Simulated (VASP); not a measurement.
Wanted: the native input for a VASP 6.6.1 run.

| Property | Result |
| --- | --- |
| Task | single point |
| Functional | LDA |
| Potentials or basis | VASP PAW LDA potentials, release 64 (Zn, O) |
| Cutoff | 520 eV |
| k mesh | 12 × 12 × 1 |
| Occupations | gaussian, width 0.02 eV |
| Spin | no spin polarisation |
| Dipole correction | yes |
| Further INCAR settings | ALGO = Normal; EDIFF = 1e-06; NBANDS = 16; NELMDL = -8 |

The structure of ZnO lies in POSCAR:

```
ZnO
1.0
    3.1600000000      0.0000000000      0.0000000000
   -1.5800000000      2.7366402759      0.0000000000
    0.0000000000      0.0000000000     28.0000000000
Zn O
1 1
Direct
    0.3333333333      0.6666666667      0.5025535714
    0.6666666667      0.3333333333      0.4974464286
```

These files were run (other wordings do the same):

INCAR

```
ALGO     = Normal         # electronic algorithm
DIPOL    = 0.5 0.5 0.500
EDIFF    = 1E-6           # SCF threshold, eV
ENCUT    = 520            # plane-wave cutoff, eV
GGA_COMPAT= F            
IDIPOL   = 3            
ISIF     = 2              # what is computed and relaxed
ISMEAR   = 0              # smearing method
LASPH    = T              # aspherical terms in the spheres
LCHARG   = T              # write CHGCAR
LDIPOL   = T            
LELF     = T              # ELF
LREAL    = F              # projectors in reciprocal space
LVACPOTAV= T            
LVHAR    = T            
LWAVE    = F              # write WAVECAR
NBANDS   = 16             # bands
NELM     = 120            # most SCF steps
NELMDL   = -8           
PREC     = Accurate       # precision mode
SIGMA    = 0.02           # smearing width, eV
```

KPOINTS

```
k-points
0
Gamma
  12 12 1
```

Potentials or basis: VASP PAW LDA potentials, release 64 (Zn, O).

Run with:

```console
$ cat potpaw_LDA.64/Zn/POTCAR potpaw_LDA.64/O/POTCAR > POTCAR
$ mpirun -np 1 vasp_std > vasp.out
```

It gave:

```json
{
 "Largest force": "0.397 eV/Å",
 "Band gap on the k mesh": "1.63 eV"
}
```

Run time: 110 s on 1 thread of Intel Xeon 8481C, with other jobs on the host, peak memory 0.29 GiB.
